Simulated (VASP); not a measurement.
# Ge (R-3m) in VASP: relaxation of the atoms with LDA

Aim: the relaxation of the atoms of Ge with LDA.

Program: VASP 6.6.1. These are calculated values, not measurements. Logs are shortened: lines on timing, memory, paths and dates and some standing lists are left out, and cuts for length are marked.

### Step 1. The cell of the first run

Symmetry: R-3m, No. 166, trigonal system. The conventional cell has a = 4.015 Å, b = 4.015 Å, c = 9.679 Å, α = 90.00°, β = 90.00°, γ = 120.00°. Within 3.2 Å of Ge (site symmetry 3m) lie 4 Ge at 2.42 to 2.45 Å.

### Step 2. Relaxation of the atoms, LDA (strained cell)

Contents of INCAR:

```
ALGO     = Normal         # electronic algorithm
EDIFF    = 1E-6           # SCF threshold, eV
EDIFFG   = -0.002         # ionic threshold
ENCUT    = 520            # plane-wave cutoff, eV
GGA      = CA             # functional
IBRION   = 2              # ionic algorithm
ISIF     = 2              # what is computed and relaxed
ISMEAR   = 0              # smearing method
LASPH    = T              # aspherical terms in the spheres
LCHARG   = F              # write CHGCAR
LREAL    = F              # projectors in reciprocal space
LWAVE    = F              # write WAVECAR
NELM     = 100            # most SCF steps
NSW      = 60             # ionic steps
PREC     = Accurate       # precision mode
SIGMA    = 0.1            # smearing width, eV
```

Contents of KPOINTS:

```
k-points
0
Gamma
  12 12 12
```

Contents of POSCAR:

```
Ge
1.0
   -0.0299825050      2.8089859384      2.8089859384
    2.8089859384     -0.0299825050      2.8089859384
    2.8089859384      2.8089859384     -0.0299825050
Ge
2
Direct
    0.0000000000      0.0000000000      0.0000000000
    0.2500000000      0.2500000000      0.2500000000
```

Potentials or basis: VASP PAW LDA potentials, release 64 (Ge_d).

Started as:

```sh
$ cat potpaw_LDA.64/Ge_d/POTCAR > POTCAR
$ mpirun -np 1 vasp_std > vasp.out
```

OUTCAR:

```text
EDIFF = 1E-6
   EDIFFG = -0.002
   ENCUT = 520
   GGA = CA
   IBRION = 2
   ISIF = 2
   ISMEAR = 0
   LASPH = T
   LREAL = F
   NELM = 100
   NSW = 60
   PREC = Accurate

 ion  position               nearest neighbor table
   1  0.000  0.000  0.000-   2 2.42   2 2.45   2 2.45   2 2.45
   2  0.250  0.250  0.250-   1 2.42   1 2.45   1 2.45   1 2.45

  LATTYP: Found a trigonal (rhomboedric) cell.
 ALAT       =     3.9726191555
 COS(alpha) =     0.4892983447

  Lattice vectors:

 A1 = (  -0.0299825050,   2.8089859384,   2.8089859384)
 A2 = (   2.8089859384,  -0.0299825050,   2.8089859384)
 A3 = (   2.8089859384,   2.8089859384,  -0.0299825050)

Analysis of symmetry for initial positions (statically):
=====================================================================
 Subroutine PRICEL returns:
 Original cell was already a primitive cell.

 Routine SETGRP: Setting up the symmetry group for a
 trigonal (rhombohedral) supercell.

 Subroutine GETGRP returns: Found 12 space group operations
 (whereof  6 operations were pure point group operations)
 out of a pool of 12 trial point group operations.

The static configuration has the point symmetry C_3v.
 The point group associated with its full space group is D_3d.

Analysis of symmetry for dynamics (positions and initial velocities):
=====================================================================
 Subroutine PRICEL returns:
 Original cell was already a primitive cell.

 Routine SETGRP: Setting up the symmetry group for a
 trigonal (rhombohedral) supercell.

 Subroutine GETGRP returns: Found 12 space group operations
 (whereof  6 operations were pure point group operations)
 out of a pool of 12 trial point group operations.

The dynamic configuration has the point symmetry C_3v.
 The point group associated with its full space group is D_3d.

 Subroutine INISYM returns: Found 12 space group operations
 (whereof  6 operations are pure point group operations),
 and found     1 'primitive' translations

----------------------------------------------------------------------------------------

                                     Primitive cell

  volume of cell :      45.0378

  direct lattice vectors                    reciprocal lattice vectors
    -0.029982505  2.808985938  2.808985938    -0.175175331  0.177065287  0.177065287
     2.808985938 -0.029982505  2.808985938     0.177065287 -0.175175331  0.177065287
     2.808985938  2.808985938 -0.029982505     0.177065287  0.177065287 -0.175175331

  length of vectors
     3.972619156  3.972619156  3.972619156     0.305598803  0.305598803  0.305598803

  position of ions in fractional coordinates (direct lattice)
     0.000000000  0.000000000  0.000000000
     0.250000000  0.250000000  0.250000000

  ion indices of the primitive-cell ions
   primitive index   ion index
                 1           1
                 2           2

----------------------------------------------------------------------------------------

 KPOINTS: k-points

Automatic generation of k-mesh.
 Grid dimensions read from file:
 generate k-points for:   12   12   12

 Generating k-lattice:

  Cartesian coordinates                     Fractional coordinates (reciprocal lattice)
    -0.014597944  0.014755441  0.014755441     0.083333333  0.000000000  0.000000000
     0.014755441 -0.014597944  0.014755441     0.000000000  0.083333333  0.000000000
     0.014755441  0.014755441 -0.014597944     0.000000000  0.000000000  0.083333333

  Length of vectors
     0.025466567  0.025466567  0.025466567

  Shift w.r.t. Gamma in fractional coordinates (k-lattice)
     0.000000000  0.000000000  0.000000000

 Subroutine IBZKPT returns following result:
 ===========================================

 Found    189 irreducible k-points:

 Following reciprocal coordinates:
            Coordinates               Weight
  0.000000  0.000000  0.000000      1.000000
  0.083333  0.000000  0.000000      6.000000
  0.166667  0.000000  0.000000      6.000000
  0.250000  0.000000 -0.000000      6.000000
  0.333333  0.000000 -0.000000      6.000000
  0.416667  0.000000 -0.000000      6.000000
[... 16 lines left out ...]
  0.500000  0.166667  0.000000     12.000000
 -0.416667  0.166667  0.000000     12.000000
 [... further k-points ...]
   k-points           NKPTS =    189   k-points in BZ     NKDIM =    189   number of bands    NBANDS=     18
   number of dos      NEDOS =    301   number of ions     NIONS =      2
   total plane-waves  NPLWV =  27000
   dimension x,y,z NGX =    30 NGY =   30 NGZ =   30
   dimension x,y,z NGXF=    60 NGYF=   60 NGZF=   60
   ions per type =               2
   NGX,Y,Z   is equivalent  to a cutoff of  12.55, 12.55, 12.55 a.u.
   NGXF,Y,Z  is equivalent  to a cutoff of  25.11, 25.11, 25.11 a.u.
 SYSTEM =  unknown system
   PREC   = accura    normal or accurate (medium, high low for compatibility)
   ISTART =      0    job   : 0-new  1-cont  2-samecut
   ICHARG =      2    charge: 1-file 2-atom 10-const
   ISPIN  =      1    spin polarized calculation?
   LNONCOLLINEAR =      F non collinear calculations
   LSORBIT =      F    spin-orbit coupling
   LASPH  =      T    aspherical Exc in radial PAW
   ENCUT  =  520.0 eV  38.22 Ry    6.18 a.u.   7.39  7.39  7.39*2*pi/ulx,y,z
   NELM   =    100;   NELMIN=  2; NELMDL= -5     # of ELM steps
   EDIFF  = 0.1E-05   stopping-criterion for ELM
   LREAL  =      F    real-space projection
   EDIFFG = -.2E-02   stopping-criterion for IOM
   NSW    =     60    number of steps for IOM
   IBRION =      2    ionic relax: 0-MD 1-quasi-New 2-CG
   NFREE  =      1    steps in history (QN), initial steepest desc. (CG)
   ISIF   =      2    stress and relaxation
   ISYM   =      2    0-nonsym 1-usesym 2-fastsym
   POTIM  = 0.5000    time-step for ionic-motion
   TEBEG  =    0.0;   TEEND  =   0.0 temperature during run
   PSTRESS=    0.0 pullay stress
   NELECT =      28.0000    total number of electrons
   NUPDOWN=      -1.0000    fix difference up-down
   EMIN   =  10.00;   EMAX   =-10.00  energy-range for DOS
   EFERMI =   0.00;   METHOD = LEGACY
   ISMEAR =     0;   SIGMA  =   0.10  broadening in eV -4-tet -1-fermi 0-gaus
   EFERMI_NEDOS =   21; number of points for ismear=-14 and -15
   IALGO  =     38    algorithm
   IMIX   =      4    mixing-type and parameters
     AMIX     =   0.40;   BMIX     =  1.00
     AMIX_MAG =   1.60;   BMIX_MAG =  1.00
  volume/ion in A,a.u.               =      22.52       151.96
  Fermi-wavevector in a.u.,A,eV,Ry     =   1.397232  2.640386 26.562083  1.952258
  Thomas-Fermi vector in A             =   2.520509
   LORBIT       =      0    0 simple, 1 ext, 2 COOP (PROOUT), +10 PAW based schemes
   GGA     = CA    functional components
   LHFCALC =     F    Hartree Fock is set to
   AEXX    =    0.0000 exact exchange contribution
   IVDW    =     0    specifies the selected vdW correction
   LEPSILON=     F    determine dielectric tensor
   LRPA    =     F    only Hartree local field effects (RPA)
 conjugate gradient relaxation of ions
 non-spin polarized calculation
 Gauss-broadening in eV      SIGMA  =   0.10
  energy-cutoff  :      520.00
  volume of cell :       45.04
 maximum number of plane-waves:      1241
 NGX is ok and might be reduce to    30

--------------------------------------- Ionic step        1  -------------------------------------------

 number of electron      28.0000022 magnetization

 Free energy of the ion-electron system (eV)
  ---------------------------------------------------
  ext. energy  EPLUGINS =         0.00000000
  ---------------------------------------------------
  free energy    TOTEN  =       -10.38594630 eV

  energy without entropy =      -10.38563125  energy(sigma->0) =      -10.38578878

------------------------ aborting loop because EDIFF is reached ----------------------------------------

  FORCE on cell =-STRESS in cart. coord.  units (eV):
  Direction    XX          YY          ZZ          XY          YZ          ZX
  --------------------------------------------------------------------------------------
  -------------------------------------------------------------------------------------
  Total       -0.2301333     -0.2301333     -0.2301333      0.2495382      0.2495382      0.2495382
  in kB       -8.1867842     -8.1867842     -8.1867842      8.8770975      8.8770975      8.8770975
  external PRESSURE =      -8.1867842 kB  Pullay stress =       0.0000000 kB
[... 57 lines left out ...]
  energy  without entropy=      -10.3867613074  energy(sigma->0) =      -10.38694789

--------------------------------------- Ionic step        3  -------------------------------------------

 number of electron      28.0000020 magnetization

 Free energy of the ion-electron system (eV)
  ---------------------------------------------------
  ext. energy  EPLUGINS =         0.00000000
  ---------------------------------------------------
  free energy    TOTEN  =       -10.38714071 eV

  energy without entropy =      -10.38677138  energy(sigma->0) =      -10.38695605

 E-fermi :   4.7594     XC(G=0): -10.3139

 val. band max:        4.7523676749   @ k =   0.4167   0.4167   0.4167
 cond. band min:       4.8672534516   @ k =   0.0000   0.0000   0.0000
 fundamental gap:      0.1148857767
 Fermi energy:         4.7594449827

 k-point     1 :       0.0000    0.0000    0.0000
  band No.  band energies     occupation
      1     -20.1796      2.00000
      2     -20.1678      2.00000
      3     -20.1678      2.00000
      4     -20.1346      2.00000
      5     -20.1346      2.00000
      6     -19.9258      2.00000
[... 10 lines left out ...]
     17       7.2549      0.00000
     18       7.4202      0.00000
[... 466 lines left out ...]
      2     -20.2047      2.00000
      3     -20.1310      2.00000
      4     -20.0823      2.00000
      5     -20.0717      2.00000
      6     -19.9792      2.00000
[... 10 lines left out ...]
     17       9.5119      0.00000
     18      12.1798      0.00000

 [... further k-points ...]

------------------------ aborting loop because EDIFF is reached ----------------------------------------

  FORCE on cell =-STRESS in cart. coord.  units (eV):
  Direction    XX          YY          ZZ          XY          YZ          ZX
  --------------------------------------------------------------------------------------
  -------------------------------------------------------------------------------------
  Total       -0.2309686     -0.2309686     -0.2309686      0.1700008      0.1700008      0.1700008
  in kB       -8.2164994     -8.2164994     -8.2164994      6.0476250      6.0476250      6.0476250
  external PRESSURE =      -8.2164994 kB  Pullay stress =       0.0000000 kB
[... 17 lines left out ...]
  FREE ENERGIE OF THE ION-ELECTRON SYSTEM (eV)
  ---------------------------------------------------
  free  energy   TOTEN  =       -10.3871407145 eV

  energy  without entropy=      -10.3867713806  energy(sigma->0) =      -10.38695605

 reached required accuracy - stopping structural energy minimisation
```

Run time: 4.2 min. Hardware: 1 thread of AMD EPYC (Zen 3), shared host; peak memory 0.21 GiB.

What came out:

```
Free energy               : -10.3871 eV
Energy gained by relaxing : 0.6 meV/atom
Ionic steps               : 3
Pressure after relaxing   : -0.8 GPa
Band gap on the k mesh    : zero (bands 14 and 15 overlap by 0.04 eV)
```

The path:
| step | energy change (eV) | largest force (eV/Å) | pressure (GPa) |
| --- | --- | --- | --- |
| 1 | 0.0000 | 0.1638 | -0.82 |
| 2 | -0.0012 | 0.0117 | -0.86 |
| 3 | -0.0012 | 0.0015 | -0.82 |

Final structure:
```yaml
crystal:
  lattice:
    - [-0.02998, 2.80899, 2.80899]
    - [2.80899, -0.02998, 2.80899]
    - [2.80899, 2.80899, -0.02998]
  atoms:
    - { symbol: Ge, position: [0.99924, 0.99924, 0.99924] }
    - { symbol: Ge, position: [0.25076, 0.25076, 0.25076] }
```

Caveat: the cell differs from its parent crystal (strained cell); semilocal functionals underestimate gaps, and a narrow one can read as zero.

The gap in the log of VASP goes by the Fermi energy; the results here count the filled bands.